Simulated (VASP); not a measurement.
# BeS: single point with PBE

Crystal: BeS.

```
Be S
1.0
     3.30024   -0.05082    0.00000
    -1.69413    2.88350    0.00000
     0.00000    0.00000    5.25522
Be S
2 2
Direct
  0.00000 0.00000 0.00000
  0.00000 0.00000 0.50000
  0.33810 0.66663 0.25000
  0.66190 0.33337 0.75000
```

This cell differs from its parent crystal: shear xy strain -3.1%.

```json
{
 "Program": "VASP 6.6.1",
 "Task": "single point",
 "Functional": "PBE",
 "Potentials or basis": "VASP PAW PBE potentials, release 64 (Be, S)",
 "Cutoff": "520 eV",
 "k mesh": "12 × 12 × 6",
 "Occupations": "fermi-dirac, width 0.02 eV",
 "Spin": "no spin polarisation"
}
```

| Property | Result |
| --- | --- |
| Pressure | -0.1 GPa |
| Largest force | 0.015 eV/Å |
| Band gap on the k mesh | 1.50 eV (least direct gap 3.43 eV) |

Forces on the atoms (eV/Å):
```
Be   0.000  0.000  0.000
Be   0.000  0.000  0.000
S   -0.015  0.000  0.000
S    0.015  0.000  0.000
```

Stress tensor (GPa, compression positive):
```
 0.04  1.41  0.00
 1.41  0.17  0.00
 0.00  0.00 -0.38
```

Levels at points of the mesh, in eV from the valence-band top:
```csv
k point,band 4,band 5,band 6,band 7,band 8,band 9,band 10,band 11,band 12,band 13
"(0.00, 0.00, 0.00)",-0.85,-0.77,-0.75,-0.62,0.00,3.43,4.81,5.52,6.13,6.52
"(0.50, 0.00, 0.00)",-5.83,-4.88,-3.60,-2.47,-0.75,2.97,3.60,3.68,3.74,7.63
"(0.00, 0.50, 0.00)",-5.87,-4.90,-3.40,-2.65,-0.61,3.16,3.86,3.94,3.95,7.52
"(0.50, 0.50, 0.00)",-5.90,-4.91,-3.21,-2.84,-0.45,3.34,4.12,4.15,4.22,7.40
"(0.00, 0.00, 0.50)",-3.95,-0.73,-0.73,-0.61,-0.61,4.28,4.28,5.07,5.07,5.47
"(0.50, 0.00, 0.50)",-7.07,-2.58,-2.58,-2.28,-2.28,3.20,3.20,4.38,4.38,7.41
"(0.00, 0.50, 0.50)",-7.11,-2.45,-2.45,-2.16,-2.16,3.15,3.15,4.48,4.48,7.55
"(0.50, 0.50, 0.50)",-7.14,-2.25,-2.25,-2.13,-2.13,3.11,3.11,4.60,4.60,7.67
```

Wall time 78 s on 1 thread of Intel(R) Xeon(R) 6975P-C (Granite Rapids), on a shared host, peak memory 0.31 GiB.

Caveat: the cell differs from its parent crystal (shear xy strain -3.1%). A k mesh can miss the band edges.
